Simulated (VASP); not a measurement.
# ZrTi3C4 (I4/mmm) in VASP: single point with PBE

Aim: the single point of ZrTi3C4 with PBE.

All numbers are computed with VASP 6.6.1; they aren't measurements. Logs are shortened: lines on timing, memory, paths and dates and some standing lists are left out, and cuts for length are marked.

## 1. The cell of the first run

The structure is tetragonal, space group I4/mmm (No. 139). Conventional cell: a = 4.449 Å, b = 4.449 Å, c = 8.858 Å, α = 90.00°, β = 90.00°, γ = 90.00°. Within 2.9 Å of Zr (site symmetry 4/mmm) lie 6 C at 2.22 to 2.27 Å. Ti (site symmetry 4/mmm) has 6 C at 2.16 to 2.22 Å within 2.9 Å. Ti (site symmetry -4m2) has 6 C at 2.21 to 2.22 Å within 2.9 Å. Within 2.9 Å of C (site symmetry 4mm) lie 5 Ti at 2.16 to 2.22 Å and 1 Zr at 2.27 Å. C (site symmetry mmm) has 4 Ti at 2.21 to 2.22 Å and 2 Zr at 2.22 Å within 2.9 Å.

## 2. Single point, PBE

File INCAR:

```
SYSTEM = ZrTi3C4
PREC = Accurate ; ENCUT = 600
EDIFF = 1E-6 ; ISMEAR = 0
SIGMA = 0.1 ; LREAL = .False.
LASPH = .True. ; NELM = 120
ALGO = Normal ; ISIF = 2
LWAVE = .False. ; LCHARG = .True.
GGA = PE ; LELF = .True.
LVHAR = .True. ; NBANDS = 42
GGA_COMPAT = .False.
```

File KPOINTS:

```
Automatic mesh
0
Gamma
  12 12 12
  0 0 0
```

File POSCAR:

```
ZrTi3C4
1.0
   -2.2242579360      2.2242579360      4.4291168366
    2.2242579360     -2.2242579360      4.4291168366
    2.2242579360      2.2242579360     -4.4291168366
Zr Ti C
1 3 4
Direct
    0.0000000000      0.0000000000      0.0000000000
    0.5000000000      0.5000000000      0.0000000000
    0.7500000000      0.2500000000      0.5000000000
    0.2500000000      0.7500000000      0.5000000000
    0.7439418203      0.7439418203      0.0000000000
    0.2560581797      0.2560581797      0.0000000000
    0.5000000000      0.0000000000      0.5000000000
    0.0000000000      0.5000000000      0.5000000000
```

Potentials or basis: VASP PAW PBE potentials, release 64 (Zr_sv, Ti_sv, C).

Run with:

```
cat potpaw_PBE.64/Zr_sv/POTCAR potpaw_PBE.64/Ti_sv/POTCAR potpaw_PBE.64/C/POTCAR > POTCAR
mpirun -np 1 vasp_std > vasp.out
```

OUTCAR:

```text
SYSTEM = ZrTi3C4
   PREC = Accurate
   ENCUT = 600
   EDIFF = 1E-6
   ISMEAR = 0
   LREAL = .False.
   LASPH = .True.
   NELM = 120
   ISIF = 2
   GGA = PE

 ion  position               nearest neighbor table
   1  0.000  0.000  0.000-   7 2.22   8 2.22   8 2.22   7 2.22   5 2.27   6 2.27   3 3.14   4 3.14
                             3 3.14   4 3.14   3 3.14   3 3.14   4 3.14   4 3.14   2 3.15   2 3.15
   2  0.500  0.500  0.000-   5 2.16   6 2.16   7 2.22   8 2.22   7 2.22   8 2.22   1 3.15   1 3.15
                             1 3.15   1 3.15
   3  0.750  0.250  0.500-   7 2.21   8 2.21   6 2.22   5 2.22   6 2.22   5 2.22   1 3.14   1 3.14
                             1 3.14   1 3.14
   4  0.250  0.750  0.500-   7 2.21   8 2.21   6 2.22   5 2.22   6 2.22   5 2.22   1 3.14   1 3.14
                             1 3.14   1 3.14
   5  0.744  0.744  0.000-   2 2.16   3 2.22   4 2.22   3 2.22   4 2.22   1 2.27
   6  0.256  0.256  0.000-   2 2.16   3 2.22   4 2.22   4 2.22   3 2.22   1 2.27
   7  0.500  0.000  0.500-   3 2.21   4 2.21   1 2.22   2 2.22   2 2.22   1 2.22
   8  0.000  0.500  0.500-   3 2.21   4 2.21   1 2.22   2 2.22   1 2.22   2 2.22

  LATTYP: Found a body centered tetragonal cell.
 ALAT       =     4.4485158720
 C/A-ratio  =     1.9912784237

  Lattice vectors:

 A1 = (  -2.2242579360,   2.2242579360,   4.4291168366)
 A2 = (   2.2242579360,  -2.2242579360,   4.4291168366)
 A3 = (   2.2242579360,   2.2242579360,  -4.4291168366)

Analysis of symmetry for initial positions (statically):
=====================================================================
 Subroutine PRICEL returns:
 Original cell was already a primitive cell.

 Routine SETGRP: Setting up the symmetry group for a
 body centered tetragonal supercell.

 Subroutine GETGRP returns: Found 16 space group operations
 (whereof 16 operations were pure point group operations)
 out of a pool of 16 trial point group operations.

The static configuration has the point symmetry D_4h.

Analysis of symmetry for dynamics (positions and initial velocities):
=====================================================================
 Subroutine PRICEL returns:
 Original cell was already a primitive cell.

 Routine SETGRP: Setting up the symmetry group for a
 body centered tetragonal supercell.

 Subroutine GETGRP returns: Found 16 space group operations
 (whereof 16 operations were pure point group operations)
 out of a pool of 16 trial point group operations.

The dynamic configuration has the point symmetry D_4h.

[... 117 lines left out ...]
   ISYM   =      2    0-nonsym 1-usesym 2-fastsym
   POTIM  = 0.5000    time-step for ionic-motion
   TEBEG  =    0.0;   TEEND  =   0.0 temperature during run
   PSTRESS=    0.0 pullay stress
   NELECT =      64.0000    total number of electrons
   NUPDOWN=      -1.0000    fix difference up-down
   EMIN   =  10.00;   EMAX   =-10.00  energy-range for DOS
   EFERMI =   0.00;   METHOD = LEGACY
   ISMEAR =     0;   SIGMA  =   0.10  broadening in eV -4-tet -1-fermi 0-gaus
   EFERMI_NEDOS =   21; number of points for ismear=-14 and -15
   IALGO  =     38    algorithm
   IMIX   =      4    mixing-type and parameters
     AMIX     =   0.40;   BMIX     =  1.00
     AMIX_MAG =   1.60;   BMIX_MAG =  1.00
  volume/ion in A,a.u.               =      10.96        73.94
  Fermi-wavevector in a.u.,A,eV,Ry     =   1.474186  2.785808 29.568521  2.173225
  Thomas-Fermi vector in A             =   2.588988
   LORBIT       =      0    0 simple, 1 ext, 2 COOP (PROOUT), +10 PAW based schemes
   GGA     = PE    functional components
   LHFCALC =     F    Hartree Fock is set to
   AEXX    =    0.0000 exact exchange contribution
   IVDW    =     0    specifies the selected vdW correction
   LEPSILON=     F    determine dielectric tensor
   LRPA    =     F    only Hartree local field effects (RPA)
 non-spin polarized calculation
 Gauss-broadening in eV      SIGMA  =   0.10
  energy-cutoff  :      600.00
  volume of cell :       87.65
 maximum number of plane-waves:      2952
 NGX is ok and might be reduce to    48

 number of electron      64.0000002 magnetization

 Free energy of the ion-electron system (eV)
  ---------------------------------------------------
  ext. energy  EPLUGINS =         0.00000000
  ---------------------------------------------------
  free energy    TOTEN  =       -75.05221411 eV

  energy without entropy =      -75.04523254  energy(sigma->0) =      -75.04872333

 E-fermi :   9.3754     XC(G=0): -12.4861

 val. band max:        9.3741021941   @ k =  -0.0833  -0.0833   0.0833
 cond. band min:       9.3802822103   @ k =  -0.1667   0.1667   0.1667
 fundamental gap:      0.0061800162
 Fermi energy:         9.3754410262

 k-point     1 :       0.0000    0.0000    0.0000
  band No.  band energies     occupation
      1     -47.3848      2.00000
      2     -47.3450      2.00000
      3     -47.2685      2.00000
      4     -38.1709      2.00000
      5     -23.7237      2.00000
      6     -23.7130      2.00000
[... 1069 lines left out ...]
     41      12.7221      0.00000
     42      13.3364      0.00000

 [... further k-points ...]

------------------------ aborting loop because EDIFF is reached ----------------------------------------

  FORCE on cell =-STRESS in cart. coord.  units (eV):
  Direction    XX          YY          ZZ          XY          YZ          ZX
  --------------------------------------------------------------------------------------
  -------------------------------------------------------------------------------------
  Total        0.0593054      0.0593054      0.0874850      0.0000000      0.0000000      0.0000000
  in kB        1.0840693      1.0840693      1.5991771      0.0000000      0.0000000      0.0000000
  external PRESSURE =       1.2557719 kB  Pullay stress =       0.0000000 kB

 VOLUME and BASIS-vectors are now :
 -----------------------------------------------------------------------------
  energy-cutoff  :      600.00
  volume of cell :       87.65
      direct lattice vectors                 reciprocal lattice vectors
    -2.224257936  2.224257936  4.429116837     0.000000000  0.224794073  0.112889323
     2.224257936 -2.224257936  4.429116837     0.224794073  0.000000000  0.112889323
     2.224257936  2.224257936 -4.429116837     0.224794073  0.224794073  0.000000000

 POSITION                                       TOTAL-FORCE (eV/Angst)
 -----------------------------------------------------------------------------------
      0.00000      0.00000      0.00000        -0.000000     -0.000000      0.000000
      0.00000      0.00000      4.42912        -0.000000     -0.000000     -0.000000
      0.00000      2.22426      2.21456        -0.000000     -0.000000     -0.000000
      2.22426      0.00000      2.21456        -0.000000     -0.000000      0.000000
      0.00000      0.00000      6.59001         0.000000      0.000000     -0.002927
      0.00000      0.00000      2.26822        -0.000000     -0.000000      0.002927
      0.00000      2.22426      0.00000        -0.000000     -0.000000      0.000000
      2.22426      0.00000      0.00000        -0.000000     -0.000000      0.000000
 -----------------------------------------------------------------------------------
    total drift:                                0.000000     -0.000000      0.000000

  FREE ENERGIE OF THE ION-ELECTRON SYSTEM (eV)
  ---------------------------------------------------
  free  energy   TOTEN  =       -75.0522141099 eV

  energy  without entropy=      -75.0452325407  energy(sigma->0) =      -75.04872333
```

It took 19 min on 1 thread of Intel Xeon 8259CL, shared host; peak memory 0.79 GiB.

Results:

- Free energy: -75.0522 eV
- Pressure: 0.1 GPa
- Band gap on the k mesh: zero (bands 32 and 33 overlap by 1.07 eV)

Forces in eV/Å, atoms in the order of the input:
```
Zr   0.000  0.000  0.000
Ti   0.000  0.000  0.000
Ti   0.000  0.000  0.000
Ti   0.000  0.000  0.000
C    0.000  0.000 -0.003
C    0.000  0.000  0.003
C    0.000  0.000  0.000
C    0.000  0.000  0.000
```

Levels at points of the mesh, in eV from the Fermi level:
| k point | band 30 | band 31 | band 32 | band 33 | band 34 | band 35 |
| --- | --- | --- | --- | --- | --- | --- |
| (0.00, 0.00, 0.00) | 0.03 | 0.71 | 0.71 | 0.74 | 1.39 | 1.39 |
| (0.50, 0.00, 0.00) | -1.72 | -1.71 | -1.55 | 1.07 | 1.18 | 2.27 |
| (0.50, 0.50, 0.00) | -2.53 | -2.42 | -2.23 | 1.88 | 2.30 | 2.69 |
| (0.50, 0.50, 0.50) | -0.48 | -0.43 | -0.43 | -0.30 | 0.12 | 0.12 |
